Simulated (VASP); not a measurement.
Input of a VASP 6.6.1 run:

File INCAR:

```
  ALGO = Fast
  EDIFF = 1E-8
  ENCUT = 520
  GGA = CA
  IBRION = 8
  ISIF = 2
  ISMEAR = 0
  LASPH = T
  LCHARG = F
  LREAL = F
  LWAVE = F
  NELM = 100
  NSW = 1
  PREC = Accurate
  SIGMA = 0.2
```

File KPOINTS:

```
k-points
0
Gamma
  16 16 16
```

The input POSCAR:

```
BeCo
1.0
    2.4892261779      0.0000000000      0.0000000000
    0.0000000000      2.4892261779      0.0000000000
    0.0000000000      0.0000000000      2.4892261779
Be Co
1 1
Direct
    0.0000000000      0.0000000000      0.0000000000
    0.5000000000      0.5000000000      0.5000000000
```

Potentials or basis: VASP PAW LDA potentials, release 64 (Be, Co).

Launch:

```bash
$ cat potpaw_LDA.64/Be/POTCAR potpaw_LDA.64/Co/POTCAR > POTCAR
$ mpirun -np 1 vasp_std > vasp.out
```

Problem. What does it give for the highest phonon frequency at Γ?

Solution. 601 cm⁻¹.

Phonon frequencies in cm⁻¹ (negative: imaginary):
```csv
q point,frequencies
"(0.000, 0.000, 0.000)",0 0 0 601 601 601
```

Caveat: the cell stands under pressure or tension, which shifts response properties; the run has no spin polarisation. Spin polarisation is off, so any magnetic state and its effect on volume and gap are missing.

The LDA phonon run behind this needed 3.3 min of wall time on one MPI rank of Intel Xeon 8259CL. The host was shared with other jobs.
